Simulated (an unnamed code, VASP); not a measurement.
## One calculation of MnO, two programs

```
Mn O
1.0
     0.00000    2.07896    2.07896
     2.07896    0.00000    2.07896
     2.07896    2.07896    0.00000
Mn O
1 1
Direct
  0.00000 0.00000 0.00000
  0.50000 0.50000 0.50000
```

Alike in both runs: task single point; functional PBEsol; k mesh 16 × 16 × 16; occupations gaussian, width 0.1 eV; collinear spin.

|  | VASP | unnamed code |
| --- | --- | --- |
| version | VASP 6.6.1 | unnamed code |
| potentials or method | VASP PAW PBE potentials, release 64 (Mn_sv, O) | scalar-relativistic, plane waves, PAW |
| plane-wave cutoff (eV) | 700 | 420 |
| valence electrons in the cell | 21 | 21 |

```csv
,VASP,unnamed code,unnamed code less VASP
gap on the k mesh at the Fermi level (eV),none,none,-
pressure (GPa),18.0,18.8,+0.79
net moment per atom (μB),2.01,2.01,0.000
size of the moment on the site where the two differ most (μB),3.58,3.39,-0.193
```

VASP's potentials were made for PBE, not for PBEsol. Site moments also hang on the region over which each program counts them. A gap of «none» marks a metal or a gap that the smearing closes.

Run times:

- unnamed code: 21 s of wall time on 1 thread of an Intel Xeon at 2.5 GHz (Skylake/Cascade Lake), started by `dft run input.yaml --threads 1 --pin off --max-ram 2560MiB --backend cpu --events-out ev --progress --plain --runs-dir out`.

Each time is that of a single run on a host shared with other jobs, which can slow it. A time includes anything else that the run computed. The unnamed code was a development build.
